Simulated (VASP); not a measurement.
A run of VASP 6.6.1:

Contents of POSCAR:

```
BN
1.0
    2.5008381421      0.0000000000      0.0000000000
   -1.2504190710      2.1657893618      0.0000000000
    0.0000000000      0.0000000000      6.8931351828
B N
2 2
Direct
    0.3333333333      0.6666666667      0.2500000000
    0.6666666667      0.3333333333      0.7500000000
    0.6666666667      0.3333333333      0.2500000000
    0.3333333333      0.6666666667      0.7500000000
```

File INCAR.step1:

```
SYSTEM = BN
  PREC = Accurate
  ENCUT = 660
  ISMEAR = 0
  SIGMA = 0.01
  LREAL = .FALSE.
  LASPH = .TRUE.
  NELM = 120
  NBANDS = 16
  GGA = PE
  ALGO = Normal
  EDIFF = 1E-5
  LWAVE = .TRUE.
  LCHARG = .FALSE.
  GGA_COMPAT = .FALSE.
```

File INCAR.step2:

```
SYSTEM = BN
  PREC = Accurate
  ENCUT = 660
  EDIFF = 1E-6
  ISMEAR = 0
  SIGMA = 0.01
  LREAL = .FALSE.
  LASPH = .TRUE.
  NELM = 120
  ALGO = Normal
  ISIF = 2
  LWAVE = .FALSE.
  LCHARG = .FALSE.
  METAGGA = R2SCAN
  LMIXTAU = .TRUE.
  NBANDS = 16
  ISTART = 1
  GGA_COMPAT = .FALSE.
```

The input KPOINTS:

```
Automatic mesh
0
G
  9 9 4
  0 0 0
```

Potentials or basis: VASP PAW PBE potentials, release 64 (B, N).

The run is started by

```console
$ cat potpaw_PBE.64/B/POTCAR potpaw_PBE.64/N/POTCAR > POTCAR
$ cp INCAR.step1 INCAR
$ mpirun -np 1 vasp_std > vasp.out
$ cp INCAR.step2 INCAR
$ mpirun -np 1 vasp_std > vasp.out
```

Hardware: 1 thread of Intel(R) Xeon(R) Processor (Emerald Rapids), with other jobs on the host.

How long does it take, and how much memory?

It took 100 s on 1 thread of Intel(R) Xeon(R) Processor (Emerald Rapids) (shared host), peak memory 0.19 GiB. Counts: k points 36.
